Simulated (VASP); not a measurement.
AlP: single point with PBE+D3(BJ)

System: AlP, a slab with vacuum.

```
CELL_PARAMETERS angstrom
3.92631 0.00000 0.00000
-1.96315 3.40028 0.00000
0.00000 0.00000 17.51751
ATOMIC_POSITIONS crystal
Al 0.33333 0.66667 0.25739
Al 0.00000 0.00000 0.49194
P 0.66667 0.33333 0.25689
P 0.33333 0.66667 0.49144
```

```yaml
Program: VASP 6.6.1
Task: single point
Functional: PBE
Dispersion: D3(BJ)
Potentials_or_basis: VASP PAW PBE potentials, release 64 (Al, P)
Cutoff: 400 eV
k_mesh: 9 × 9 × 1
Occupations: tetrahedron
Spin: no spin polarisation
Dipole_correction: yes
Further_INCAR_settings: ALGO = Normal; EDIFF = 1e-06; NBANDS = 16; NELMDL = -8
```

```json
{
 "Largest force": "0.162 eV/Å",
 "Band gap on the k mesh": "2.10 eV (least direct gap 2.35 eV)",
 "Dispersion energy per atom": "-0.168 eV"
}
```

Forces in eV/Å, atoms in the order of the input:
```
Al   0.000  0.000  0.162
Al   0.000  0.000 -0.114
P    0.000  0.000  0.017
P    0.000  0.000 -0.066
```

Levels at points of the mesh, in eV from the valence-band top:
```
           k point  band 4  band 5  band 6  band 7  band 8  band 9  band 10  band 11  band 12  band 13
(0.00, 0.00, 0.00)   -1.49   -1.17   -1.17   -0.90   -0.90    2.14     2.57     4.35     4.35     4.36
```

Run time: 66 s on 1 thread of Intel(R) Xeon(R) Processor (Emerald Rapids), on a shared host, peak memory 0.3 GiB.
